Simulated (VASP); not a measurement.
# Ti3W2 (P1) in VASP: single point with PBE

Aim: the single point of Ti3W2 with PBE.

Everything below comes from runs of VASP 6.6.1. Logs are shortened: lines on timing, memory, paths and dates and some standing lists are left out, and cuts for length are marked.

**1. The cell of the first run**

The typed cell holds 10 atoms: a = 2.783 Å, b = 5.301 Å, c = 11.410 Å, α = 83.26°, β = 84.48°, γ = 80.95°.

**2. Single point, PBE**

The input, INCAR:

```
ALGO     = All            # electronic algorithm
EDIFF    = 1E-6           # SCF threshold, eV
ENCUT    = 550            # plane-wave cutoff, eV
GGA      = PE             # functional
GGA_COMPAT= F            
ISEARCH  = 1            
ISIF     = 2              # what is computed and relaxed
ISMEAR   = 0              # smearing method
KPAR     = 4            
LASPH    = T              # aspherical terms in the spheres
LCHARG   = F              # write CHGCAR
LREAL    = F              # projectors in reciprocal space
LWAVE    = F              # write WAVECAR
NBANDS   = 75             # bands
NELM     = 300            # most SCF steps
PREC     = Accurate       # precision mode
SIGMA    = 0.2            # smearing width, eV
```

The input, KPOINTS:

```
k-points
0
Gamma
  8 4 2
```

The input, POSCAR:

```
Ti3W2
1.0
    1.5860051357      2.2863193391     -0.0241284606
    4.7772869745     -2.2982674493      0.0222969107
    1.5925040360      0.1126695653    -11.2978768478
Ti W
6 4
Direct
    0.2503864264      0.2504500691     -0.0000038323
    0.7505079824      0.7504965142     -0.0000004181
    0.3818468445      0.3365903768      0.6079788697
    0.8806788122      0.8361972997      0.6080719592
    0.1176099553      0.1627723851      0.3920266575
    0.6184091654      0.6630071567      0.3919279409
    0.4334884011      0.4564935341      0.1975457338
    0.9335151114      0.9564958352      0.1975639451
    0.0667873795      0.0437525646      0.8024384687
    0.5667699220      0.5437442645      0.8024506754
```

Potentials or basis: VASP PAW PBE potentials, release 64 (Ti_sv, W_sv).

The run is started by

```
> cat potpaw_PBE.64/Ti_sv/POTCAR potpaw_PBE.64/W_sv/POTCAR > POTCAR
> mpirun -np 4 vasp_std > vasp.out
```

OUTCAR:

```text
EDIFF = 1E-6
   ENCUT = 550
   GGA = PE
   ISIF = 2
   ISMEAR = 0
   LASPH = T
   LREAL = F
   NELM = 300
   PREC = Accurate

 ion  position               nearest neighbor table
   1  0.250  0.250  1.000-  10 2.74   7 2.74   8 2.74   9 2.74   2 2.79   2 2.79  10 3.19   8 3.19
                             7 3.20   9 3.20
   2  0.751  0.750  1.000-   9 2.74   8 2.74   7 2.74  10 2.74   1 2.79   1 2.79   7 3.19   9 3.19
                            10 3.20   8 3.20
   3  0.382  0.337  0.608-   9 2.71  10 2.71   4 2.79   4 2.79   9 3.17  10 3.18
   4  0.881  0.836  0.608-  10 2.71   9 2.71   3 2.79   3 2.79  10 3.17   9 3.17
   5  0.118  0.163  0.392-   8 2.71   7 2.71   6 2.79   6 2.79   7 3.17   8 3.18
   6  0.618  0.663  0.392-   7 2.71   8 2.71   5 2.79   5 2.79   8 3.17   7 3.18
   7  0.433  0.456  0.198-   6 2.71   5 2.71   1 2.74   2 2.74   8 2.79   8 2.79   5 3.17   6 3.18
                             8 3.18   8 3.18   2 3.19   1 3.20
   8  0.934  0.956  0.198-   5 2.71   6 2.71   2 2.74   1 2.74   7 2.79   7 2.79   6 3.17   5 3.18
                             7 3.18   7 3.18   1 3.19   2 3.20
   9  0.067  0.044  0.802-   3 2.71   4 2.71   2 2.74   1 2.74  10 2.79  10 2.79   3 3.17   4 3.17
                            10 3.18  10 3.18   2 3.19   1 3.20
  10  0.567  0.544  0.802-   4 2.71   3 2.71   1 2.74   2 2.74   9 2.79   9 2.79   4 3.17   3 3.18
                             9 3.18   9 3.18   1 3.19   2 3.20

  LATTYP: Found a triclinic cell.
 ALAT       =     2.7826696882
 B/A-ratio  =     2.5357989821
 C/A-ratio  =     5.3901859998
 COS(alpha) =     0.0177898378
 COS(beta)  =     0.4998881020
 COS(gamma) =     0.6704655764

  Lattice vectors:

 A1 = (  -1.5860051357,  -2.2863193391,   0.0241284606)
 A2 = (   1.6052767031,  -6.8709061275,   0.0705538319)
 A3 = (  -9.5418012819,  -2.3870407942,  11.3238368583)

Analysis of symmetry for initial positions (statically):
=====================================================================
 Subroutine PRICEL returns:
 Original cell was already a primitive cell.

 Routine SETGRP: Setting up the symmetry group for a
 triclinic supercell.

 Subroutine GETGRP returns: Found  1 space group operations
 (whereof  1 operations were pure point group operations)
 out of a pool of  2 trial point group operations.

The static configuration has the point symmetry C_1 .

Analysis of symmetry for dynamics (positions and initial velocities):
=====================================================================
 Subroutine PRICEL returns:
 Original cell was already a primitive cell.

 Routine SETGRP: Setting up the symmetry group for a
[... 134 lines left out ...]
   NUPDOWN=      -1.0000    fix difference up-down
   EMIN   =  10.00;   EMAX   =-10.00  energy-range for DOS
   EFERMI =   0.00;   METHOD = LEGACY
   ISMEAR =     0;   SIGMA  =   0.20  broadening in eV -4-tet -1-fermi 0-gaus
   EFERMI_NEDOS =   21; number of points for ismear=-14 and -15
   IALGO  =     58    algorithm
   IMIX   =      4    mixing-type and parameters
     AMIX     =   0.40;   BMIX     =  1.00
     AMIX_MAG =   1.60;   BMIX_MAG =  1.00
  volume/ion in A,a.u.               =      16.46       111.05
  Fermi-wavevector in a.u.,A,eV,Ry     =   1.505587  2.845146 30.841561  2.266791
  Thomas-Fermi vector in A             =   2.616416
   LORBIT       =      0    0 simple, 1 ext, 2 COOP (PROOUT), +10 PAW based schemes
   GGA     = PE    functional components
   LHFCALC =     F    Hartree Fock is set to
   AEXX    =    0.0000 exact exchange contribution
   IVDW    =     0    specifies the selected vdW correction
   LEPSILON=     F    determine dielectric tensor
   LRPA    =     F    only Hartree local field effects (RPA)
 non-spin polarized calculation
 Gauss-broadening in eV      SIGMA  =   0.20
  energy-cutoff  :      550.00
  volume of cell :      164.56
 maximum number of plane-waves:      4847
 NGX is ok and might be reduce to    24

 number of electron     128.0000004 magnetization

 Free energy of the ion-electron system (eV)
  ---------------------------------------------------
  ext. energy  EPLUGINS =         0.00000000
  ---------------------------------------------------
  free energy    TOTEN  =       -98.83471662 eV

  energy without entropy =      -98.51897076  energy(sigma->0) =      -98.67684369

 E-fermi :   9.2679     XC(G=0): -12.4225

 val. band max:        9.2676349929   @ k =   0.1250   0.5000   0.5000
 cond. band min:       9.2696928117   @ k =   0.3750   0.5000   0.5000
 fundamental gap:      0.0020578188
 Fermi energy:         9.2679116431

 k-point     1 :       0.0000    0.0000    0.0000
  band No.  band energies     occupation
      1     -64.1189      2.00000
      2     -64.1186      2.00000
      3     -64.0646      2.00000
      4     -64.0643      2.00000
      5     -47.1899      2.00000
      6     -47.1439      2.00000
[... 1861 lines left out ...]
     74      11.7184      0.00000
     75      11.7547      0.00000

 [... further k-points ...]

------------------------ aborting loop because EDIFF is reached ----------------------------------------

  FORCE on cell =-STRESS in cart. coord.  units (eV):
  Direction    XX          YY          ZZ          XY          YZ          ZX
  --------------------------------------------------------------------------------------
  -------------------------------------------------------------------------------------
  Total        0.0903738     -0.0105884      0.0068126     -0.0422694     -0.0244674      0.0185330
  in kB        0.8799048     -0.1030920      0.0663294     -0.4115470     -0.2382213      0.1804421
  external PRESSURE =       0.2810474 kB  Pullay stress =       0.0000000 kB

 VOLUME and BASIS-vectors are now :
 -----------------------------------------------------------------------------
  energy-cutoff  :      550.00
  volume of cell :      164.56
      direct lattice vectors                 reciprocal lattice vectors
     1.586005136  2.286319339 -0.024128461     0.157774962  0.328205978  0.025512412
     4.777286974 -2.298267449  0.022296911     0.156953396 -0.108655526  0.021039948
     1.592504036  0.112669565-11.297876848    -0.000027199 -0.000915374 -0.088525168

 POSITION                                       TOTAL-FORCE (eV/Angst)
 -----------------------------------------------------------------------------------
      3.18608      0.10953    -11.29829        -0.001455      0.000868      0.000895
      6.36815      0.10373    -11.29925        -0.002756     -0.000218      0.000931
      3.18181      0.16795     -6.87058         0.000961      0.017878     -0.006517
      6.35987      0.16022     -6.87253         0.003748      0.017515     -0.004131
      1.58844     -0.06103     -4.42828         0.003538     -0.018018      0.004141
      4.77232     -0.06573     -4.42809         0.000119     -0.017260      0.002574
      3.18291     -0.03579     -2.23213        -0.006396      0.009258     -0.005888
      6.36464     -0.04171     -2.23325        -0.002364      0.006778     -0.003218
      1.59283      0.14255     -9.06649         0.006092     -0.010402      0.005806
      4.77443      0.13656     -9.06754        -0.001487     -0.006399      0.005408
 -----------------------------------------------------------------------------------
    total drift:                                0.000039     -0.000144      0.000677

  FREE ENERGIE OF THE ION-ELECTRON SYSTEM (eV)
  ---------------------------------------------------
  free  energy   TOTEN  =       -98.8347166193 eV

  energy  without entropy=      -98.5189704054  energy(sigma->0) =      -98.67684351
```

OSZICAR:

```text
N       E                     dE             d eps       ncg     rms           ort
DAV:   1     0.201763738806E+04    0.20176E+04   -0.70749E+04  2700   0.226E+03
DAV:   2     0.139751423624E+03   -0.18779E+04   -0.18440E+04  2700   0.710E+02
DAV:   3    -0.790939705282E+02   -0.21885E+03   -0.20800E+03  2700   0.210E+02
DAV:   4    -0.106009361806E+03   -0.26915E+02   -0.26026E+02  2700   0.584E+01
DAV:   5    -0.107860409591E+03   -0.18510E+01   -0.18255E+01  2700   0.136E+01
SDA:   6    -0.794055987605E+02    0.28455E+02   -0.18255E+01  2700   0.231E+03   0.000E+00
CGA:   7    -0.888902002259E+02   -0.94846E+01   -0.94115E+01  2700   0.111E+03   0.956E+00
CGA:   8    -0.960701297868E+02   -0.71799E+01   -0.64035E+01  2700   0.925E+01   0.968E+01
CGA:   9    -0.969310882039E+02   -0.86096E+00   -0.83393E+00  2700   0.204E+02   0.161E+00
CGA:  10    -0.980983471922E+02   -0.11673E+01   -0.11080E+01  2700   0.310E+01   0.820E+00
CGA:  11    -0.982607745056E+02   -0.16243E+00   -0.15835E+00  2700   0.431E+01   0.702E-01
CGA:  12    -0.985518851643E+02   -0.29111E+00   -0.28908E+00  2700   0.110E+01   0.248E-01
[... 32 lines left out ...]
CGA:  45    -0.988347128382E+02   -0.33669E-05   -0.33918E-05  2700   0.204E-04  -0.556E-06
CGA:  46    -0.988347145923E+02   -0.17541E-05   -0.17463E-05  2700   0.266E-04   0.443E-06
SDA:  47    -0.988347160301E+02   -0.14379E-05   -0.14582E-05  2700   0.118E-04   0.113E-05
CGA:  48    -0.988347166193E+02   -0.58917E-06   -0.60190E-06  2700   0.124E-04   0.689E-06
   1 F= -.98834717E+02 E0= -.98676844E+02  d E =-.315746E+00
```

stdout:

```text
POSCAR found type information on POSCAR TiW
 POSCAR found :  2 types and      10 ions
 scaLAPACK will be used
 LDA part: xc-table for (Slater+PW92), standard interpolation
 POSCAR, INCAR and KPOINTS ok, starting setup
[... 90 lines left out ...]
 gam= 0.646 trial= 0.140  step=  0.1744 mean=  0.1400
 gam= 1.303 g(H,U,f)=  0.111E-04 0.152E-04 0.247E-06 ort(H,U,f) = 0.506E-05-0.460E-05-0.229E-07
 gam= 1.303 trial= 0.143  step=  0.1075 mean=  0.1434
 gam= 0.000 g(H,U,f)=  0.791E-05 0.367E-05 0.187E-06 ort(H,U,f) = 0.444E-05-0.331E-05-0.781E-09
 gam= 0.000 trial= 0.140  step=  0.1023 mean=  0.1398
 gam= 1.055 g(H,U,f)=  0.582E-05 0.611E-05 0.487E-06 ort(H,U,f) = 0.392E-05-0.319E-05-0.394E-07
 gam= 1.055 trial= 0.136  step=  0.1195 mean=  0.1361
 final diagonalization occupied
```

Wall time 3.6 min (4 MPI ranks of Intel Xeon 6975P-C (Granite Rapids), shared host); peak memory 0.91 GiB.

Results:

* Free energy: -98.8347 eV
* Pressure: 0.0 GPa
* Largest force: 0.019 eV/Å
* Band gap on the k mesh: zero (bands 64 and 65 overlap by 0.83 eV)

Forces on the atoms (eV/Å):
```
Ti  -0.001  0.001  0.001
Ti  -0.003  0.000  0.001
Ti   0.001  0.018 -0.007
Ti   0.004  0.018 -0.004
Ti   0.004 -0.018  0.004
Ti   0.000 -0.017  0.003
W   -0.006  0.009 -0.006
W   -0.002  0.007 -0.003
W    0.006 -0.010  0.006
W   -0.001 -0.006  0.005
```

Caveat: spin-orbit coupling is left out, which moves the levels of the heavy elements.
